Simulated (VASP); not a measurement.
LiBe4: relaxation of cell and atoms with PBE

Crystal: LiBe4.

```
Li Be
1.0
     2.03441    1.17457    3.31144
    -2.03441    1.17457    3.31144
     0.00000   -2.34914    3.31144
Li Be
1 4
Direct
  0.00000 0.00000 0.00000
  0.50000 0.50000 0.00000
  0.00000 0.50000 0.50000
  0.50000 0.00000 0.50000
  0.50000 0.50000 0.50000
```

The cell was generated, and may not be a known phase.

| Property | Result |
| --- | --- |
| Program | VASP 6.6.1 |
| Task | relaxation of cell and atoms |
| Functional | PBE |
| Potentials or basis | VASP PAW PBE potentials, release 64 (Li_sv, Be) |
| Cutoff | 750 eV |
| k mesh | 5 × 5 × 5 |
| Occupations | gaussian, width 0.2 eV |
| Spin | no spin polarisation |
| Dipole correction | no |
| Further INCAR settings | ALGO = Normal; EDIFF = 1e-07; IBRION = 2; EDIFFG = -0.08; NSW = 36; ISIF = 3 |

* Relaxed volume: 11.21 Å³/atom
* Relaxed cell: a = 3.827 Å, b = 3.827 Å, c = 3.827 Å, α = 89.47°, β = 89.47°, γ = 89.47°
* Space group after relaxing (to 0.1 Å): Pm-3m (No. 221)
* Energy gained by relaxing: 429.7 meV/atom
* Ionic steps: 12
* Pressure after relaxing: 0.0 GPa
* Band gap on the k mesh: zero (an odd number of electrons rules out a gap without spin polarisation)

The path:
```tsv
step	energy change (eV)	largest force (eV/Å)	pressure (GPa)	volume (Å³)
1	0.0000	0.0000	23.79	47.48
2	-1.1808	0.0000	2.50	57.69
3	-1.2754	0.0000	-1.83	61.39
4	-1.2806	0.0000	-2.89	62.49
5	-1.4178	0.0000	-2.47	61.07
6	-1.8781	0.0000	0.43	56.38
7	-1.5435	0.0000	20.56	45.01
8	-2.0011	0.0000	6.47	51.54
9	-2.0870	0.0000	3.89	53.09
10	-2.1357	0.0000	1.52	54.82
11	-2.1206	0.0000	-2.09	57.74
12	-2.1484	0.0000	-0.03	56.06
```

Final structure:
```
CELL_PARAMETERS angstrom
2.69382 1.55528 2.23021
-2.69382 1.55528 2.23021
0.00000 -3.11056 2.23021
ATOMIC_POSITIONS crystal
Li 0.00000 0.00000 0.00000
Be 0.50000 0.50000 0.00000
Be 0.00000 0.50000 0.50000
Be 0.50000 0.00000 0.50000
Be 0.50000 0.50000 0.50000
```

Levels at points of the mesh, in eV from the Fermi level:
| k point | band 1 | band 2 | band 3 | band 4 | band 5 | band 6 | band 7 | band 8 | band 9 |
| --- | --- | --- | --- | --- | --- | --- | --- | --- | --- |
| (0.00, 0.00, 0.00) | -46.25 | -8.22 | -2.38 | -2.35 | -2.35 | 2.37 | 2.37 | 4.13 | 5.94 |

Wall time 4.6 min on 1 thread of Intel Xeon 8481C (shared host), peak memory 0.21 GiB.

Caveat: the k points lie up to 0.33 Å⁻¹ apart in the final cell, too coarse for converged energies and pressures of a metal; the volume moved by over 15 % at a fixed basis, so the end points are rough.
